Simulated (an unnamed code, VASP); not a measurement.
## One calculation of Fe, two programs

```
Fe
1.0
    -2.66912    2.66817    1.13791
     2.66817   -2.66912    1.13791
     1.41775    1.41775   -1.13965
Fe
2
Direct
  0.99998 0.00002 0.00000
  0.75002 0.24998 0.50000
```

Alike in both runs: task single point; functional LDA; k mesh 18 × 18 × 17; occupations fermi-dirac, width 0.05 eV; collinear spin.

|  | VASP | unnamed code |
| --- | --- | --- |
| version | VASP 6.6.1 | unnamed code |
| potentials or method | VASP PAW LDA potentials, release 64 (Fe), cutoff 520 eV | plane waves (420 eV) with PAW, scalar-relativistic |
| valence electrons in the cell | 16 | 32 |

```tsv
	VASP	unnamed code	unnamed code less VASP
net moment per atom (μB)	0.00	0.00	0.000
```

The unnamed code warns that its potentials were made for another functional, while VASP's fit it. LDA's correlation is that of Perdew and Zunger in VASP and of Perdew and Wang (1992) in the unnamed code. VASP's potentials hold 16 valence electrons a cell and the unnamed code's 32, so a difference there can come from the potentials and not from the codes. The unnamed code's warnings: seeded moment not kept.

Run times:

|  | VASP | unnamed code |
| --- | --- | --- |
| wall time | not given | 52 s |
| run on | 1 core | 2 threads |
| processor | virtual AMD Turin | Intel Xeon 6975P-C (Granite Rapids) |
| launch command | `mpirun -np 1 vasp_std > vasp.out` | `dft run input.yaml --threads 2 --pin off --max-ram 5120MiB --backend cpu --events-out ev --progress --plain --runs-dir out` |

Each run was timed once on a shared host, so it is rough. A time includes anything else that the run computed. The unnamed code was a development build.
